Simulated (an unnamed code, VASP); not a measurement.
# TiO2 in VASP and in the unnamed code

```
Ti O
1.0
     6.02796   -1.84502    0.00000
     6.02796    1.84502    0.00000
    -1.88896    0.00000    6.19977
Ti O
4 8
Direct
  0.90007 0.90007 0.28960
  0.19529 0.19529 0.28376
  0.09993 0.09993 0.71040
  0.80471 0.80471 0.71624
  0.36193 0.36193 0.29340
  0.26349 0.26349 0.65250
  0.86719 0.86719 0.99529
  0.73651 0.73651 0.34750
  0.94165 0.94165 0.63002
  0.13281 0.13281 0.00471
  0.63807 0.63807 0.70660
  0.05835 0.05835 0.36998
```

Alike in both runs: task single point; functional revPBE; dispersion D4; k mesh 8 × 8 × 4; occupations fermi-dirac, width 0.05 eV; no spin polarisation.

```csv
,VASP,unnamed code
version,VASP 6.6.1,unnamed code
potentials or method,"VASP PAW PBE potentials, release 64 (Ti_sv, O)",unnamed-code PAW
plane-wave cutoff (eV),520,420
valence electrons in the cell,96,96
```

```csv
,VASP,unnamed code,unnamed code less VASP
gap on the k mesh at the Fermi level (eV),2.97,2.99,+0.023
least direct gap on the mesh (eV),3.15,3.17,+0.022
pressure (GPa),8.4,7.8,-0.57
"traceless stress, the component that is largest in VASP (GPa)",0.88,0.87,-0.013
rms of the force components (eV/Å),0.119,0.104,-0.0145
```

VASP's potentials were made for PBE, not for revPBE. Atom by atom the forces differ by 0.017 eV/Å (rms over components).

Run times:

|  | VASP | unnamed code |
| --- | --- | --- |
| wall time | not given | 23 s |
| run on | 1 core | 2 threads |
| processor | Intel Xeon 8259CL | Arm Neoverse V2 |
| launch command | `mpirun -np 1 vasp_std > vasp.out` | `dft run input.yaml --threads 2 --pin off --max-ram 5120MiB --backend cpu --events-out ev --progress --plain --runs-dir out` |

Each run was timed once on a shared host, so it is rough. A run may also have computed things that aren't shown. The unnamed code was a development build. These times show the scale of the cost.
